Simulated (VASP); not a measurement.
# BeTe (F-43m) in VASP: further runs

BeTe is run at these levels: PBE; tasks: single point, relaxation of volume and atoms at fixed shape.

Program: VASP 6.6.1. These are calculated values, not measurements. Logs are shortened: lines on timing, memory, paths and dates and some standing lists are left out, and cuts for length are marked.

### Step 1. The cell of the first run

The structure is cubic, space group F-43m (No. 216). Conventional cell: a = 5.678 Å, b = 5.678 Å, c = 5.678 Å, α = 90.00°, β = 90.00°, γ = 90.00°. Within 3.2 Å of Be (site symmetry -43m) lie 4 Te at 2.46 Å. Within 3.2 Å of Te (site symmetry -43m) lie 4 Be at 2.46 Å.

### Step 2. Single point, PBE

File INCAR:

```
SYSTEM = BeTe
PREC = Accurate
ENCUT = 600
EDIFF = 1E-6
ISMEAR = 0
SIGMA = 0.02
LREAL = .FALSE.
LASPH = .TRUE.
NELM = 120
ALGO = Normal
ISIF = 2
LWAVE = .FALSE.
LCHARG = .FALSE.
GGA = PE
NBANDS = 11
GGA_COMPAT = .FALSE.
```

File KPOINTS:

```
Automatic mesh
0
G
  4 4 4
  0 0 0
```

File POSCAR:

```
BeTe
1.0
    0.0000000000      2.8388451928      2.8388451928
    2.8388451928      0.0000000000      2.8388451928
    2.8388451928      2.8388451928      0.0000000000
Be Te
1 1
Direct
    0.0000000000      0.0000000000      0.0000000000
    0.2500000000      0.2500000000      0.2500000000
```

Potentials or basis: VASP PAW PBE potentials, release 64 (Be, Te).

On the command line:

```console
$ cat potpaw_PBE.64/Be/POTCAR potpaw_PBE.64/Te/POTCAR > POTCAR
$ mpirun -np 1 vasp_std > vasp.out
```

OUTCAR:

```text
SYSTEM = BeTe
   PREC = Accurate
   ENCUT = 600
   EDIFF = 1E-6
   ISMEAR = 0
   LREAL = .FALSE.
   LASPH = .TRUE.
   NELM = 120
   ISIF = 2
   GGA = PE

 ion  position               nearest neighbor table
   1  0.000  0.000  0.000-   2 2.46   2 2.46   2 2.46   2 2.46
   2  0.250  0.250  0.250-   1 2.46   1 2.46   1 2.46   1 2.46

  LATTYP: Found a face centered cubic cell.
 ALAT       =     5.6776903856

  Lattice vectors:

 A1 = (   0.0000000000,   2.8388451928,   2.8388451928)
 A2 = (   2.8388451928,   0.0000000000,   2.8388451928)
 A3 = (   2.8388451928,   2.8388451928,   0.0000000000)

Analysis of symmetry for initial positions (statically):
=====================================================================
 Subroutine PRICEL returns:
 Original cell was already a primitive cell.

 Routine SETGRP: Setting up the symmetry group for a
 face centered cubic supercell.

 Subroutine GETGRP returns: Found 24 space group operations
 (whereof 24 operations were pure point group operations)
 out of a pool of 48 trial point group operations.

The static configuration has the point symmetry T_d .

Analysis of symmetry for dynamics (positions and initial velocities):
=====================================================================
 Subroutine PRICEL returns:
 Original cell was already a primitive cell.

 Routine SETGRP: Setting up the symmetry group for a
 face centered cubic supercell.

 Subroutine GETGRP returns: Found 24 space group operations
 (whereof 24 operations were pure point group operations)
 out of a pool of 48 trial point group operations.

The dynamic configuration has the point symmetry T_d .

 Subroutine INISYM returns: Found 24 space group operations
 (whereof 24 operations are pure point group operations),
 and found     1 'primitive' translations

----------------------------------------------------------------------------------------

                                     Primitive cell

  volume of cell :      45.7567

  direct lattice vectors                    reciprocal lattice vectors
     0.000000000  2.838845193  2.838845193    -0.176127956  0.176127956  0.176127956
     2.838845193  0.000000000  2.838845193     0.176127956 -0.176127956  0.176127956
     2.838845193  2.838845193  0.000000000     0.176127956  0.176127956 -0.176127956

  length of vectors
     4.014733373  4.014733373  4.014733373     0.305062568  0.305062568  0.305062568

  position of ions in fractional coordinates (direct lattice)
     0.000000000  0.000000000  0.000000000
     0.250000000  0.250000000  0.250000000

  ion indices of the primitive-cell ions
   primitive index   ion index
                 1           1
                 2           2

----------------------------------------------------------------------------------------

 KPOINTS: Automatic mesh

Automatic generation of k-mesh.
 Grid dimensions read from file:
 generate k-points for:    4    4    4

 Generating k-lattice:

  Cartesian coordinates                     Fractional coordinates (reciprocal lattice)
    -0.044031989  0.044031989  0.044031989     0.250000000  0.000000000  0.000000000
     0.044031989 -0.044031989  0.044031989     0.000000000  0.250000000  0.000000000
     0.044031989  0.044031989 -0.044031989     0.000000000  0.000000000  0.250000000

  Length of vectors
     0.076265642  0.076265642  0.076265642

  Shift w.r.t. Gamma in fractional coordinates (k-lattice)
     0.000000000  0.000000000  0.000000000

 Subroutine IBZKPT returns following result:
 ===========================================

 Found      8 irreducible k-points:

 Following reciprocal coordinates:
            Coordinates               Weight
  0.000000  0.000000  0.000000      1.000000
  0.250000  0.000000  0.000000      8.000000
  0.500000  0.000000  0.000000      4.000000
  0.250000  0.250000  0.000000      6.000000
  0.500000  0.250000  0.000000     24.000000
 -0.250000  0.250000  0.000000     12.000000
  0.500000  0.500000  0.000000      3.000000
 -0.250000  0.500000  0.250000      6.000000
   k-points           NKPTS =      8   k-points in BZ     NKDIM =      8   number of bands    NBANDS=     11
   number of dos      NEDOS =    301   number of ions     NIONS =      2
   total plane-waves  NPLWV =  32768
   dimension x,y,z NGX =    32 NGY =   32 NGZ =   32
   dimension x,y,z NGXF=    64 NGYF=   64 NGZF=   64
   ions per type =               1   1
   NGX,Y,Z   is equivalent  to a cutoff of  13.25, 13.25, 13.25 a.u.
   NGXF,Y,Z  is equivalent  to a cutoff of  26.50, 26.50, 26.50 a.u.
 SYSTEM =  BeTe
   PREC   = accura    normal or accurate (medium, high low for compatibility)
   ISTART =      0    job   : 0-new  1-cont  2-samecut
   ICHARG =      2    charge: 1-file 2-atom 10-const
   ISPIN  =      1    spin polarized calculation?
   LNONCOLLINEAR =      F non collinear calculations
   LSORBIT =      F    spin-orbit coupling
   LASPH  =      T    aspherical Exc in radial PAW
   ENCUT  =  600.0 eV  44.10 Ry    6.64 a.u.   8.02  8.02  8.02*2*pi/ulx,y,z
   NELM   =    120;   NELMIN=  2; NELMDL= -5     # of ELM steps
   EDIFF  = 0.1E-05   stopping-criterion for ELM
   LREAL  =      F    real-space projection
   EDIFFG = 0.1E-04   stopping-criterion for IOM
   NSW    =      0    number of steps for IOM
   IBRION =     -1    ionic relax: 0-MD 1-quasi-New 2-CG
   NFREE  =      0    steps in history (QN), initial steepest desc. (CG)
   ISIF   =      2    stress and relaxation
   ISYM   =      2    0-nonsym 1-usesym 2-fastsym
   POTIM  = 0.5000    time-step for ionic-motion
   TEBEG  =    0.0;   TEEND  =   0.0 temperature during run
   PSTRESS=    0.0 pullay stress
   NELECT =       8.0000    total number of electrons
   NUPDOWN=      -1.0000    fix difference up-down
   EMIN   =  10.00;   EMAX   =-10.00  energy-range for DOS
   EFERMI =   0.00;   METHOD = LEGACY
   ISMEAR =     0;   SIGMA  =   0.02  broadening in eV -4-tet -1-fermi 0-gaus
   EFERMI_NEDOS =   21; number of points for ismear=-14 and -15
   IALGO  =     38    algorithm
   IMIX   =      4    mixing-type and parameters
     AMIX     =   0.40;   BMIX     =  1.00
     AMIX_MAG =   1.60;   BMIX_MAG =  1.00
  volume/ion in A,a.u.               =      22.88       154.39
  Fermi-wavevector in a.u.,A,eV,Ry     =   0.915419  1.729891 11.401565  0.837991
  Thomas-Fermi vector in A             =   2.040158
   LORBIT       =      0    0 simple, 1 ext, 2 COOP (PROOUT), +10 PAW based schemes
   GGA     = PE    functional components
   LHFCALC =     F    Hartree Fock is set to
   AEXX    =    0.0000 exact exchange contribution
   IVDW    =     0    specifies the selected vdW correction
   LEPSILON=     F    determine dielectric tensor
   LRPA    =     F    only Hartree local field effects (RPA)
 non-spin polarized calculation
 Gauss-broadening in eV      SIGMA  =   0.02
  energy-cutoff  :      600.00
  volume of cell :       45.76
 maximum number of plane-waves:      1540
   NGX = 17   NGY = 17   NGZ = 17

 number of electron       8.0000000 magnetization

 Free energy of the ion-electron system (eV)
  ---------------------------------------------------
  ext. energy  EPLUGINS =         0.00000000
  ---------------------------------------------------
  free energy    TOTEN  =        -7.54864847 eV

  energy without entropy =       -7.54864847  energy(sigma->0) =       -7.54864847

 E-fermi :   4.9801     XC(G=0):  -8.9461

 val. band max:        4.8502024081   @ k =   0.0000   0.0000   0.0000
 cond. band min:       6.8726499748   @ k =   0.5000   0.5000   0.0000
 fundamental gap:      2.0224475667
 Fermi energy:         4.9800884457

 k-point     1 :       0.0000    0.0000    0.0000
  band No.  band energies     occupation
      1      -7.2876      2.00000
      2       4.8502      2.00000
      3       4.8502      2.00000
      4       4.8502      2.00000
      5       8.4667      0.00000
      6       8.4667      0.00000
      7       8.4667      0.00000
      8       8.4944      0.00000
      9      13.1249      0.00000
     10      15.0337      0.00000
     11      15.0337      0.00000

 k-point     2 :       0.2500    0.0000    0.0000
  band No.  band energies     occupation
      1      -6.7525      2.00000
      2       1.6088      2.00000
      3       4.2005      2.00000
      4       4.2005      2.00000
      5       8.1012      0.00000
      6       9.3196      0.00000
      7       9.3196      0.00000
      8      11.7503      0.00000
      9      13.8602      0.00000
     10      13.8602      0.00000
     11      13.8667      0.00000

 k-point     3 :       0.5000    0.0000    0.0000
  band No.  band energies     occupation
      1      -5.9999      2.00000
      2      -0.5445      2.00000
      3       3.7551      2.00000
      4       3.7551      2.00000
      5       7.8545      0.00000
      6       9.4380      0.00000
      7       9.4380      0.00000
      8      12.6683      0.00000
      9      15.6763      0.00000
     10      16.2530      0.00000
     11      16.2530      0.00000

 k-point     4 :       0.2500    0.2500    0.0000
  band No.  band energies     occupation
      1      -6.5701      2.00000
      2       1.9983      2.00000
      3       3.2282      2.00000
      4       3.2282      2.00000
      5       7.4787      0.00000
      6       9.2213      0.00000
      7      11.2183      0.00000
      8      11.2183      0.00000
      9      13.3486      0.00000
     10      15.5408      0.00000
     11      15.9959      0.00000

 k-point     5 :       0.5000    0.2500    0.0000
  band No.  band energies     occupation
      1      -5.7964      2.00000
      2       0.1217      2.00000
      3       1.9492      2.00000
      4       2.8980      2.00000
      5       7.8301      0.00000
      6      10.3420      0.00000
      7      11.2787      0.00000
      8      11.6313      0.00000
      9      15.1080      0.00000
     10      16.5221      0.00000
     11      17.0500      0.00000

 k-point     6 :      -0.2500    0.2500    0.0000
  band No.  band energies     occupation
      1      -6.0660      2.00000
      2       0.5951      2.00000
      3       1.7787      2.00000
      4       3.6846      2.00000
      5       8.5846      0.00000
      6      10.3356      0.00000
      7      10.9485      0.00000
      8      11.3873      0.00000
      9      13.2413      0.00000
     10      14.6223      0.00000
     11      17.0816      0.00000

 k-point     7 :       0.5000    0.5000    0.0000
  band No.  band energies     occupation
      1      -5.5300      2.00000
      2      -0.1441      2.00000
      3       2.2898      2.00000
      4       2.2898      2.00000
      5       6.8726      0.00000
      6       7.5386      0.00000
      7      14.3935      0.00000
      8      14.3935      0.00000
      9      16.2454      0.00000
     10      17.6040      0.00000
     11      18.1574      0.00000

 k-point     8 :      -0.2500    0.5000    0.2500
  band No.  band energies     occupation
      1      -5.4991      2.00000
      2       0.3621      2.00000
      3       1.2786      2.00000
      4       1.7522      2.00000
      5      10.1185      0.00000
      6      10.3432      0.00000
      7      10.4055      0.00000
      8      10.9215      0.00000
      9      15.6054      0.00000
     10      16.3778      0.00000
     11      17.5550      0.00000

------------------------ aborting loop because EDIFF is reached ----------------------------------------

  FORCE on cell =-STRESS in cart. coord.  units (eV):
  Direction    XX          YY          ZZ          XY          YZ          ZX
  --------------------------------------------------------------------------------------
  -------------------------------------------------------------------------------------
  Total        0.0415792      0.0415792      0.0415792      0.0000000     -0.0000000      0.0000000
  in kB        1.4559006      1.4559006      1.4559006      0.0000000     -0.0000000      0.0000000
  external PRESSURE =       1.4559006 kB  Pullay stress =       0.0000000 kB

 VOLUME and BASIS-vectors are now :
 -----------------------------------------------------------------------------
  energy-cutoff  :      600.00
  volume of cell :       45.76
      direct lattice vectors                 reciprocal lattice vectors
     0.000000000  2.838845193  2.838845193    -0.176127956  0.176127956  0.176127956
     2.838845193  0.000000000  2.838845193     0.176127956 -0.176127956  0.176127956
     2.838845193  2.838845193  0.000000000     0.176127956  0.176127956 -0.176127956

 POSITION                                       TOTAL-FORCE (eV/Angst)
 -----------------------------------------------------------------------------------
      0.00000      0.00000      0.00000        -0.000000     -0.000000     -0.000000
      1.41942      1.41942      1.41942         0.000000      0.000000      0.000000
 -----------------------------------------------------------------------------------
    total drift:                                0.000000      0.000000      0.000000

  FREE ENERGIE OF THE ION-ELECTRON SYSTEM (eV)
  ---------------------------------------------------
  free  energy   TOTEN  =        -7.5486484701 eV

  energy  without entropy=       -7.5486484701  energy(sigma->0) =       -7.54864847
```

It took 5.1 s on 1 thread of AMD EPYC 7R13 (Zen 3), shared host; peak memory 0.15 GiB.

What came out:

| Item | Value |
| --- | --- |
| Free energy | -7.5486 eV |
| Pressure | 0.1 GPa |
| Band gap on the k mesh | 2.02 eV (least direct gap 3.62 eV) |

Levels at points of the mesh, in eV from the valence-band top:
```tsv
k point	band 1	band 2	band 3	band 4	band 5	band 6	band 7	band 8	band 9
(0.00, 0.00, 0.00)	-12.14	0.00	0.00	0.00	3.62	3.62	3.62	3.64	8.27
(0.50, 0.00, 0.00)	-10.85	-5.39	-1.10	-1.10	3.00	4.59	4.59	7.82	10.83
(0.50, 0.50, 0.00)	-10.38	-4.99	-2.56	-2.56	2.02	2.69	9.54	9.54	11.40
```

Caveat: the k points lie up to 0.48 Å⁻¹ apart; spin-orbit coupling is left out, which moves the levels of the heavy elements. A k mesh can miss the band edges.

### Step 3. Relaxation of volume and atoms at fixed shape, PBE

This run uses another cell than the first one, of 21.25 Å³/atom.

File INCAR:

```
ALGO = Normal
EDIFF = 1E-7
EDIFFG = -0.01
ENCUT = 600
GGA = PE
GGA_COMPAT = False
IBRION = 2
ISIF = 8
ISMEAR = 0
LASPH = True
LCHARG = False
LREAL = False
LWAVE = False
NELM = 120
NELMIN = 4
NSW = 80
PREC = Accurate
SIGMA = 0.02
```

File KPOINTS:

```
k-points
0
Gamma
  4 4 4
```

File POSCAR:

```
BeTe
1.0
    0.0000000000      2.7700000000      2.7700000000
    2.7700000000      0.0000000000      2.7700000000
    2.7700000000      2.7700000000      0.0000000000
Be Te
1 1
Direct
    0.0000000000      0.0000000000      0.0000000000
    0.2500000000      0.2500000000      0.2500000000
```

Potentials or basis: VASP PAW PBE potentials, release 64 (Be, Te).

On the command line:

```console
$ cat potpaw_PBE.64/Be/POTCAR potpaw_PBE.64/Te/POTCAR > POTCAR
$ mpirun -np 1 vasp_std > vasp.out
```

It took 12 s on 1 thread of AMD EPYC 7R13 (Zen 3), shared host; peak memory 0.15 GiB.

The run converged. Its results:

* Free energy: -7.5486 eV
* Relaxed volume: 22.93 Å³/atom
* Relaxed cell: a = 4.018 Å, b = 4.018 Å, c = 4.018 Å, α = 60.00°, β = 60.00°, γ = 60.00°
* Space group after relaxing (to 0.1 Å): F-43m (No. 216)
* Energy gained by relaxing: 24.5 meV/atom
* Ionic steps: 3
* Pressure after relaxing: 0.0 GPa
* Band gap on the k mesh: 2.03 eV (least direct gap 3.62 eV)

Step by step:
| step | energy change (eV) | largest force (eV/Å) | pressure (GPa) | volume (Å³) |
| --- | --- | --- | --- | --- |
| 1 | 0.0000 | 0.0000 | 4.97 | 42.51 |
| 2 | -0.0465 | 0.0000 | -0.95 | 46.69 |
| 3 | -0.0489 | 0.0000 | 0.01 | 45.86 |

Final structure:
```
Be Te
1.0
     0.00000    2.84103    2.84103
     2.84103    0.00000    2.84103
     2.84103    2.84103    0.00000
Be Te
1 1
Cartesian
  0.0000 0.0000 0.0000
  1.4205 1.4205 1.4205
```

Levels at points of the mesh, in eV from the valence-band top:
```
           k point  band 1  band 2  band 3  band 4  band 5  band 6  band 7  band 8
(0.00, 0.00, 0.00)  -12.12    0.00    0.00    0.00    3.62    3.62    3.62    3.63
(0.50, 0.00, 0.00)  -10.84   -5.38   -1.09   -1.09    3.00    4.59    4.59    7.82
(0.50, 0.50, 0.00)  -10.37   -4.98   -2.55   -2.55    2.03    2.69    9.53    9.53
```

Caveat: the k points lie up to 0.48 Å⁻¹ apart in the final cell; spin-orbit coupling is left out, which moves the levels of the heavy elements.
